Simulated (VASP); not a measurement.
Here is a VASP 6.6.1 calculation.

The input INCAR:

```
SYSTEM = MgSe
PREC = Accurate
ENCUT = 600
EDIFF = 1E-6
ISMEAR = 0
SIGMA = 0.01
LREAL = .False.
LASPH = .True.
NELM = 120
ALGO = Normal
ISIF = 2
LWAVE = .False.
LCHARG = .False.
GGA = PS
NBANDS = 16
GGA_COMPAT = .False.
```

The input KPOINTS:

```
Automatic mesh
0
Gamma
  6 6 4
  0 0 0
```

POSCAR

```
MgSe
1.0
    4.2194985560      0.0000000000      0.0000000000
   -2.1097492780      3.6541929407      0.0000000000
    0.0000000000      0.0000000000      6.8186262895
Mg Se
2 2
Direct
    0.6666666667      0.3333333333      0.4981920664
    0.3333333333      0.6666666667      0.9981920664
    0.6666666667      0.3333333333      0.8768079336
    0.3333333333      0.6666666667      0.3768079336
```

Potentials or basis: VASP PAW PBE potentials, release 64 (Mg, Se).

Run with:

```bash
$ cat potpaw_PBE.64/Mg/POTCAR potpaw_PBE.64/Se/POTCAR > POTCAR
$ mpirun -np 1 vasp_std > vasp.out
```

Estimate the pressure.

-0.2 GPa.

Estimate the band gap on the k mesh.

2.52 eV.

Stress tensor (GPa, compression positive):
```
-0.15  0.00  0.00
 0.00 -0.15  0.00
 0.00  0.00 -0.35
```

Caveat: the cell differs from its parent crystal (z stretched by +0.5 %, x and y held); the PAW data sets were made with another functional, which shifts forces and pressure a little.

Time and hardware: the PBEsol single point behind this (4 atoms in its input) took 19 s of wall time on one MPI rank of Intel Xeon 6975P-C (Granite Rapids). The host was shared with other jobs.
